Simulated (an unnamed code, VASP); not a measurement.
# Two plane-wave programs on GaGe

File INCAR:

```
SYSTEM = GaGe
ALGO = Normal
EDIFF = 1E-7
EDIFFG = -0.04
ENCUT = 500
GGA = PE
GGA_COMPAT = .FALSE.
IBRION = 2
ISIF = 3
ISMEAR = 0
LASPH = .TRUE.
LCHARG = .FALSE.
LREAL = .FALSE.
LWAVE = .FALSE.
NELM = 120
NELMIN = 4
NSW = 90
PREC = Accurate
SIGMA = 0.1
```

File KPOINTS:

```
k-points
0
G
  6 6 6
  0 0 0
```

The input POSCAR:

```
GaGe
1.0
    3.6684400653      0.0000000000      0.0000000000
    0.0000000000      3.6684400653      0.0000000000
    0.0000000000      0.0000000000      3.6684400653
Ga Ge
1 1
Direct
    0.0000000000      0.0000000000      0.0000000000
    0.5000000000      0.5000000000      0.5000000000
```

Input for the unnamed code:

```yaml
crystal:
  lattice:
    - [3.6684400653, 0.0, 0.0]
    - [0.0, 3.6684400653, 0.0]
    - [0.0, 0.0, 3.6684400653]
  atoms:
    - { symbol: Ga, position: [0.0, 0.0, 0.0] }
    - { symbol: Ge, position: [0.5, 0.5, 0.5] }
basis:
  ecutwfc: 420
kpoints:
  mp_grid: { grid: [6, 6, 6] }
hamiltonian:
  xc: pbe
scf:
  occupations: { method: gaussian, width: 0.1 }
  lower_state_search: "off"
output:
  forces: true
  stress: true
  eigenvalues: true
relax:
  adjacent_minimum: "off"
  f_tol: 0.04
  max_steps: 70
  cell: { stress_tol: 0.4 }
```

Alike in both runs: task relaxation of cell and atoms; functional PBE; k mesh 6 × 6 × 6; occupations gaussian, width 0.1 eV; no spin polarisation.

|  | VASP | unnamed code |
| --- | --- | --- |
| version | VASP 6.6.1 | unnamed code |
| potentials or method | VASP PAW PBE potentials, release 64 (Ga_d, Ge_d), cutoff 500 eV | scalar-relativistic, plane waves, PAW |
| valence electrons in the cell | 27 | 27 |

|  | VASP | unnamed code | unnamed code less VASP |
| --- | --- | --- | --- |
| gap on the k mesh at the Fermi level, each at its own relaxed structure (eV) | none | none | - |
| relaxed volume (Å³/atom) | 19.11 | 19.14 | +0.028 |
| relaxed cell length with the largest relative difference (Å) | 3.369 | 3.370 | +0.0016 |

A gap of «none» marks a metal or a gap that the smearing closes.

Noted on VASP's run: the volume moved by over 15 %; too few bands were computed for a metal, which touches its energy and stress.

How long it took:

- unnamed code: 3.9 s of wall time on 1 thread of an Intel Xeon Gold 6455B (Sapphire Rapids), started by `dft run input.yaml --threads 1 --pin off --max-ram 2560MiB --backend cpu --events-out ev --progress --plain --runs-dir out`.

Each run was timed once on a shared host, so it is rough. The unnamed code's time covers its whole relaxation, of 5 steps. The unnamed code was a development build. These times show the scale of the cost.
